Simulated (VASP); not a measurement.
Wanted: the native input for a VASP 6.6.1 run.

```
Task                   : single point
Functional             : PBEsol
Potentials or basis    : VASP PAW PBE potentials, release 64 (In_d, P)
Cutoff                 : 520 eV
k mesh                 : 2 × 2 × 2
Occupations            : fermi-dirac, width 0.026 eV
Spin                   : no spin polarisation
Dipole correction      : no
Further INCAR settings : LREAL = Auto; ALGO = Normal; EDIFF = 1e-07; NBANDS = 86
```

The structure of InP lies in POSCAR:

```
InP
1.0
    0.0000000000      5.9075751983      5.9075751983
    5.9075751983      0.0000000000      5.9075751983
    5.9075751983      5.9075751983      0.0000000000
In P
8 8
Direct
    0.0096504908     -0.0054189746     -0.0099044021
    0.0096659794     -0.0064333502      0.5079993736
    0.0030750349      0.4797934694      0.0209207663
   -0.0043727755      0.5162922853      0.4979526119
    0.4950482900      0.0005846730     -0.0006217441
    0.4955463793      0.0157661133      0.4838803408
    0.5099329080      0.5004344254     -0.0014610055
    0.4893336780      0.4933791619      0.5025035485
    0.1317524490      0.1085960785      0.1367035497
    0.1189801190      0.1428623372      0.6146408430
    0.1115643860      0.6254688050      0.1306742570
    0.1078166555      0.6218075736      0.6456779426
    0.6380575572      0.1265048645      0.1028279759
    0.6191179760      0.1273820433      0.6280292464
    0.6230601180      0.6394226689      0.1246994706
    0.6204394996      0.6287231013      0.6120407915
```

The input as run:

INCAR

```
SYSTEM = InP
  PREC = Accurate
  ENCUT = 520
  EDIFF = 1E-7
  ISMEAR = -1
  SIGMA = 0.026
  LREAL = Auto
  LASPH = .True.
  NELM = 100
  ALGO = Normal
  ISIF = 2
  LWAVE = .False.
  LCHARG = .False.
  GGA = PS
  NBANDS = 86
```

KPOINTS

```
Automatic mesh
0
Gamma
  2 2 2
  0 0 0
```

Potentials or basis: VASP PAW PBE potentials, release 64 (In_d, P).

Launch:

```sh
$ cat potpaw_PBE.64/In_d/POTCAR potpaw_PBE.64/P/POTCAR > POTCAR
$ mpirun -np 1 vasp_std > vasp.out
```

Results of the run:

```json
{
  "Pressure": "-0.7 GPa",
  "Largest force": "1.216 eV/Å",
  "Band gap on the k mesh": "0.36 eV, direct"
}
```

Caveat: the k points lie up to 0.46 Å⁻¹ apart; the PAW data sets were made with another functional, which shifts forces and pressure a little; spin-orbit coupling is left out, which moves the levels of the heavy elements.

Run time: 8.1 min on 1 thread of Intel(R) Xeon(R) Platinum 8488C (Sapphire Rapids) (shared host), peak memory 0.58 GiB.
